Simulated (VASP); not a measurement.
**In3Ga5As8: single point with r2SCAN**

Crystal: In3Ga5As8.

```
In Ga As
1.0
     0.00000    5.80520    5.80520
     5.80520    0.00000    5.80520
     5.80520    5.80520    0.00000
In Ga As
3 5 8
Direct
  0.99993 0.99993 0.99854
  0.99993 0.50161 0.99854
  0.50161 0.99993 0.99854
  0.99943 0.99943 0.50172
  0.00006 0.49989 0.50016
  0.49989 0.00006 0.50016
  0.50032 0.50032 0.99905
  0.49989 0.49989 0.50016
  0.11943 0.11943 0.14171
  0.12988 0.12988 0.61057
  0.13544 0.61473 0.13511
  0.12988 0.62967 0.61057
  0.61473 0.13544 0.13511
  0.62967 0.12988 0.61057
  0.61473 0.61473 0.13511
  0.62520 0.62520 0.62439
```

```json
{
 "Program": "VASP 6.6.1",
 "Task": "single point",
 "Functional": "r2SCAN",
 "Potentials or basis": "VASP PAW PBE potentials, release 64 (In_d, Ga_d, As)",
 "Cutoff": "550 eV",
 "k mesh": "3 × 3 × 3",
 "Occupations": "gaussian, width 0.01 eV",
 "Spin": "non-collinear spin, zero start, spin-orbit coupling"
}
```

The pressure is 1.2 GPa, the largest force is 0.079 eV/Å and the net moment is 0.00 μB per cell. The valence electrons inside the program's atomic spheres are In 11.56; Ga 11.61, 11.59 (each value once); As 2.91, 2.85, 2.88, 2.82 (each value once).

Forces on the atoms (eV/Å):
```
In   0.035  0.035 -0.003
In   0.003  0.035 -0.035
In   0.035  0.003 -0.035
Ga  -0.035 -0.035  0.035
Ga  -0.033  0.008  0.033
Ga   0.008 -0.033  0.033
Ga   0.045  0.045 -0.045
Ga  -0.033 -0.033 -0.008
As   0.000  0.000  0.000
As  -0.007 -0.007 -0.003
As  -0.006 -0.010  0.006
As   0.003 -0.007  0.007
As  -0.010 -0.006  0.006
As  -0.007  0.003  0.007
As  -0.006 -0.006  0.010
As   0.006  0.006 -0.006
```

Stress tensor (GPa, compression positive):
```
 1.22  0.08 -0.08
 0.08  1.22 -0.08
-0.08 -0.08  1.22
```

Moments on the atoms (μB; x, y, z):
```
In  0.00 0.00 0.00
In  0.00 0.00 0.00
In  0.00 0.00 0.00
Ga  0.00 0.00 0.00
Ga  0.00 0.00 0.00
Ga  0.00 0.00 0.00
Ga  0.00 0.00 0.00
Ga  0.00 0.00 0.00
As  0.00 0.00 0.00
As  0.00 0.00 0.00
As  0.00 0.00 0.00
As  0.00 0.00 0.00
As  0.00 0.00 0.00
As  0.00 0.00 0.00
As  0.00 0.00 0.00
As  0.00 0.00 0.00
```

Wall time 38 min on 4 MPI ranks on Intel(R) Xeon(R) 6975P-C (Granite Rapids), with other jobs on the host, peak memory 2.7 GiB a rank.

Caveat: the PAW data sets were made with another functional, which shifts forces and pressure a little.
